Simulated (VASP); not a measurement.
# HgSe4 (P-43m) in VASP: single point with PBE

Aim: the single point of HgSe4 with PBE.

All numbers are computed with VASP 6.6.1; they aren't measurements. Logs are shortened: lines on timing, memory, paths and dates and some standing lists are left out, and cuts for length are marked.

## Step 1: The cell of the first run

The structure is cubic, space group P-43m (No. 215). Conventional cell: a = 5.347 Å, b = 5.347 Å, c = 5.347 Å, α = 90.00°, β = 90.00°, γ = 90.00°. Within 3.1 Å of Hg (site symmetry -43m) lie 4 Se at 2.32 Å. Se (site symmetry 3m) has 1 Hg at 2.32 Å within 3.1 Å.

The cell was generated, and may not be a known phase.

## Step 2: Single point, PBE

File INCAR:

```
SYSTEM = HgSe4
PREC = Accurate
ENCUT = 500
EDIFF = 1E-6
ISMEAR = 0
SIGMA = 0.1
LREAL = .FALSE.
LASPH = .TRUE.
NELM = 120
ALGO = Normal
ISIF = 2
LWAVE = .FALSE.
LCHARG = .FALSE.
GGA = PE
NBANDS = 26
GGA_COMPAT = .FALSE.
```

File KPOINTS:

```
regular mesh
0
G
  4 4 4
  0 0 0
```

File POSCAR:

```
HgSe4
1.0
    5.3471582900      0.0000000000      0.0000000000
    0.0000000000      5.3471582900      0.0000000000
    0.0000000000      0.0000000000      5.3471582900
Hg Se
1 4
Direct
    0.0000000000      0.0000000000      0.0000000000
    0.2500000000      0.2500000000      0.2500000000
    0.7500000000      0.7500000000      0.2500000000
    0.2500000000      0.7500000000      0.7500000000
    0.7500000000      0.2500000000      0.7500000000
```

Potentials or basis: VASP PAW PBE potentials, release 64 (Hg, Se).

On the command line:

```sh
> cat potpaw_PBE.64/Hg/POTCAR potpaw_PBE.64/Se/POTCAR > POTCAR
> mpirun -np 1 vasp_std > vasp.out
```

OUTCAR:

```text
SYSTEM = HgSe4
   PREC = Accurate
   ENCUT = 500
   EDIFF = 1E-6
   ISMEAR = 0
   LREAL = .FALSE.
   LASPH = .TRUE.
   NELM = 120
   ISIF = 2
   GGA = PE

 ion  position               nearest neighbor table
   1  0.000  0.000  0.000-   2 2.32   3 2.32   4 2.32   5 2.32
   2  0.250  0.250  0.250-   1 2.32
   3  0.750  0.750  0.250-   1 2.32
   4  0.250  0.750  0.750-   1 2.32
   5  0.750  0.250  0.750-   1 2.32

  LATTYP: Found a simple cubic cell.
 ALAT       =     5.3471582900

  Lattice vectors:

 A1 = (   5.3471582900,   0.0000000000,   0.0000000000)
 A2 = (   0.0000000000,   5.3471582900,   0.0000000000)
 A3 = (   0.0000000000,   0.0000000000,   5.3471582900)

Analysis of symmetry for initial positions (statically):
=====================================================================
 Subroutine PRICEL returns:
 Original cell was already a primitive cell.

 Routine SETGRP: Setting up the symmetry group for a
 simple cubic supercell.

 Subroutine GETGRP returns: Found 24 space group operations
 (whereof 24 operations were pure point group operations)
 out of a pool of 48 trial point group operations.

The static configuration has the point symmetry T_d .

Analysis of symmetry for dynamics (positions and initial velocities):
=====================================================================
 Subroutine PRICEL returns:
 Original cell was already a primitive cell.

 Routine SETGRP: Setting up the symmetry group for a
 simple cubic supercell.

 Subroutine GETGRP returns: Found 24 space group operations
 (whereof 24 operations were pure point group operations)
 out of a pool of 48 trial point group operations.

The dynamic configuration has the point symmetry T_d .

 Subroutine INISYM returns: Found 24 space group operations
 (whereof 24 operations are pure point group operations),
 and found     1 'primitive' translations

----------------------------------------------------------------------------------------

                                     Primitive cell

  volume of cell :     152.8865

  direct lattice vectors                    reciprocal lattice vectors
     5.347158290  0.000000000  0.000000000     0.187015223  0.000000000  0.000000000
     0.000000000  5.347158290  0.000000000     0.000000000  0.187015223  0.000000000
     0.000000000  0.000000000  5.347158290     0.000000000  0.000000000  0.187015223
[... 74 lines left out ...]
   NELM   =    120;   NELMIN=  2; NELMDL= -5     # of ELM steps
   EDIFF  = 0.1E-05   stopping-criterion for ELM
   LREAL  =      F    real-space projection
   EDIFFG = 0.1E-04   stopping-criterion for IOM
   NSW    =      0    number of steps for IOM
   IBRION =     -1    ionic relax: 0-MD 1-quasi-New 2-CG
   NFREE  =      0    steps in history (QN), initial steepest desc. (CG)
   ISIF   =      2    stress and relaxation
   ISYM   =      2    0-nonsym 1-usesym 2-fastsym
   POTIM  = 0.5000    time-step for ionic-motion
   TEBEG  =    0.0;   TEEND  =   0.0 temperature during run
   PSTRESS=    0.0 pullay stress
   NELECT =      36.0000    total number of electrons
   NUPDOWN=      -1.0000    fix difference up-down
   EMIN   =  10.00;   EMAX   =-10.00  energy-range for DOS
   EFERMI =   0.00;   METHOD = LEGACY
   ISMEAR =     0;   SIGMA  =   0.10  broadening in eV -4-tet -1-fermi 0-gaus
   EFERMI_NEDOS =   21; number of points for ismear=-14 and -15
   IALGO  =     38    algorithm
   IMIX   =      4    mixing-type and parameters
     AMIX     =   0.40;   BMIX     =  1.00
     AMIX_MAG =   1.60;   BMIX_MAG =  1.00
  volume/ion in A,a.u.               =      30.58       206.35
  Fermi-wavevector in a.u.,A,eV,Ry     =   1.010926  1.910373 13.904760  1.021971
  Thomas-Fermi vector in A             =   2.143945
   LORBIT       =      0    0 simple, 1 ext, 2 COOP (PROOUT), +10 PAW based schemes
   GGA     = PE    functional components
   LHFCALC =     F    Hartree Fock is set to
   AEXX    =    0.0000 exact exchange contribution
   IVDW    =     0    specifies the selected vdW correction
   LEPSILON=     F    determine dielectric tensor
   LRPA    =     F    only Hartree local field effects (RPA)
 non-spin polarized calculation
 Gauss-broadening in eV      SIGMA  =   0.10
  energy-cutoff  :      500.00
  volume of cell :      152.89
 maximum number of plane-waves:      3912
 NGX is ok and might be reduce to    40

 number of electron      35.9999996 magnetization

 Free energy of the ion-electron system (eV)
  ---------------------------------------------------
  ext. energy  EPLUGINS =         0.00000000
  ---------------------------------------------------
  free energy    TOTEN  =        -8.17110591 eV

  energy without entropy =       -8.15141060  energy(sigma->0) =       -8.16125825

 E-fermi :   0.8783     XC(G=0):  -8.6225

 val. band max:        0.8738715680   @ k =   0.5000   0.2500   0.2500
 cond. band min:       0.9352450637   @ k =   0.5000   0.2500   0.0000
 fundamental gap:      0.0613734958
 Fermi energy:         0.8783022881

 k-point     1 :       0.0000    0.0000    0.0000
  band No.  band energies     occupation
      1     -12.5271      2.00000
      2     -11.4330      2.00000
      3     -11.4330      2.00000
      4     -11.4330      2.00000
      5      -7.0804      2.00000
      6      -7.0804      2.00000
[... 279 lines left out ...]
     25       7.5443      0.00000
     26       9.5998      0.00000

------------------------ aborting loop because EDIFF is reached ----------------------------------------

  FORCE on cell =-STRESS in cart. coord.  units (eV):
  Direction    XX          YY          ZZ          XY          YZ          ZX
  --------------------------------------------------------------------------------------
  -------------------------------------------------------------------------------------
  Total        6.3358421      6.3358421      6.3358421      0.0000000     -0.0000000      0.0000000
  in kB       66.3965950     66.3965950     66.3965950      0.0000000     -0.0000000      0.0000000
  external PRESSURE =      66.3965950 kB  Pullay stress =       0.0000000 kB

 VOLUME and BASIS-vectors are now :
 -----------------------------------------------------------------------------
  energy-cutoff  :      500.00
  volume of cell :      152.89
      direct lattice vectors                 reciprocal lattice vectors
     5.347158290  0.000000000  0.000000000     0.187015223  0.000000000  0.000000000
     0.000000000  5.347158290  0.000000000     0.000000000  0.187015223  0.000000000
     0.000000000  0.000000000  5.347158290     0.000000000  0.000000000  0.187015223

 POSITION                                       TOTAL-FORCE (eV/Angst)
 -----------------------------------------------------------------------------------
      0.00000      0.00000      0.00000         0.000000     -0.000000      0.000000
      1.33679      1.33679      1.33679         1.934724      1.934724      1.934724
      4.01037      4.01037      1.33679        -1.934724     -1.934724      1.934724
      1.33679      4.01037      4.01037         1.934724     -1.934724     -1.934724
      4.01037      1.33679      4.01037        -1.934724      1.934724     -1.934724
 -----------------------------------------------------------------------------------
    total drift:                                0.000000     -0.000000     -0.000000

  FREE ENERGIE OF THE ION-ELECTRON SYSTEM (eV)
  ---------------------------------------------------
  free  energy   TOTEN  =        -8.1711059103 eV

  energy  without entropy=       -8.1514105964  energy(sigma->0) =       -8.16125825
```

Wall time 34 s (1 thread of Intel Xeon 8481C, shared host); peak memory 0.26 GiB.

Results:

* Free energy: -8.1711 eV
* Pressure: 6.6 GPa
* Band gap on the k mesh: zero (bands 18 and 19 overlap by 0.69 eV)

Caveat: the cell stands under pressure; semilocal functionals underestimate gaps, and a narrow one can read as zero; spin-orbit coupling is left out, which moves the levels of the heavy elements.

The gap in the log of VASP goes by the Fermi energy; the results here count the filled bands.